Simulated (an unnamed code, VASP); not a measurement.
H: VASP beside the unnamed code

```xyz
2
Lattice="-1.7540 1.7540 2.1720 1.7540 -1.7540 2.1720 1.7540 1.7540 -2.1720" Properties=species:S:1:pos:R:3 pbc="T T T"
H     0.0000    0.0000    3.9643
H     0.0000    0.0000    0.3796
```

Change from the starting cell: z stretched by -0.5 %, x and y held, PAW files.

Alike in both runs: functional PBEsol; k mesh 10 × 10 × 10; no spin polarisation.

The unnamed code relaxed the structure, and its values are those at the end. VASP's run is a single point on that final structure, the one shown.

|  | VASP | unnamed code |
| --- | --- | --- |
| version | VASP 6.6.1 | unnamed code |
| potentials or method | VASP PAW PBE potentials, release 64 (H) | PAW with the unnamed code's default frozen-core files, scalar-relativistic |
| plane-wave cutoff (eV) | 500 | 420 |
| occupations | gaussian, width 0.01 eV | fixed |
| valence electrons in the cell | 2 | 2 |

The unnamed code gave:

| Item | Value |
| --- | --- |
| gap on the k mesh at the Fermi level (eV) | 8.84 |
| pressure (GPa) | 0.0 |
| rms of the force components (eV/Å) | 0.000 |

Task: Estimate VASP's values.

Result: gap on the k mesh at the Fermi level (eV): 8.84; pressure (GPa): -0.2; rms of the force components (eV/Å): 0.004.

VASP's potentials were made for PBE, not for PBEsol.

Time and hardware:

|  | VASP | unnamed code |
| --- | --- | --- |
| wall time | not given | 2.7 s |
| run on | 1 core | 1 thread |
| processor | Intel Xeon Platinum 8375C (Ice Lake) | Arm Neoverse V1 |
| launch command | `mpirun -np 1 vasp_std > vasp.out` | `dft run input.yaml --threads 1 --pin off --max-ram 3072MiB --backend cpu --events-out ev --progress --plain --runs-dir out` |

Each run was timed once on a shared host, so it is rough. The unnamed code's time covers its whole relaxation, of 3 steps. The unnamed code was a development build.
